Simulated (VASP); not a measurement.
Write the native input for VASP 6.6.1 that does the following.

* Task: single point
* Functional: PBE
* Potentials or basis: VASP PAW PBE potentials, release 64 (Ge_d, N)
* Cutoff: 600 eV
* k mesh: 4 × 4 × 4
* Occupations: gaussian, width 0.2 eV
* Spin: no spin polarisation
* Dipole correction: no
* Further INCAR settings: ALGO = Normal; EDIFF = 1e-06; NBANDS = 44

The structure of Ge4N3 lies in POSCAR:

```
Ge4N3
1.0
    2.8503924570      1.6456748511      3.7129829899
   -2.8503924570      1.6456748511      3.7129829899
    0.0000000000     -3.2913497061      3.7129829882
Ge N
4 3
Direct
    0.2500841328      0.2500841328      0.2500841328
    0.7499158672      0.7499158672      0.7499158672
    0.0000000000      0.0000000000      0.0000000000
    0.5000000000      0.5000000000      0.5000000000
    0.5000000000      0.5000000000      0.0000000000
    0.0000000000      0.5000000000      0.5000000000
    0.5000000000      0.0000000000      0.5000000000
```

The cell was generated, and may not be a known phase.

One way to write it, as run:

INCAR

```
PREC = Accurate ; ENCUT = 600
EDIFF = 1E-6 ; ISMEAR = 0
SIGMA = 0.2 ; LREAL = F
LASPH = T ; NELM = 120
ALGO = Normal ; ISIF = 2
LWAVE = F ; LCHARG = F
GGA = PE ; NBANDS = 44
GGA_COMPAT = F
```

KPOINTS

```
regular mesh
0
Gamma
  4 4 4
```

Potentials or basis: VASP PAW PBE potentials, release 64 (Ge_d, N).

Run with:

```bash
$ cat potpaw_PBE.64/Ge_d/POTCAR potpaw_PBE.64/N/POTCAR > POTCAR
$ mpirun -np 1 vasp_std > vasp.out
```

Results of the run:

```
Pressure               : 0.0 GPa
Largest force          : 0.027 eV/Å
Band gap on the k mesh : zero (an odd number of electrons rules out a gap without spin polarisation)
```

Caveat: an odd number of electrons without spin polarisation forces a metal; a magnetic or distorted state may lie lower.

It took 74 s on 1 thread of Intel Xeon 8481C, with other jobs on the host, peak memory 0.26 GiB.
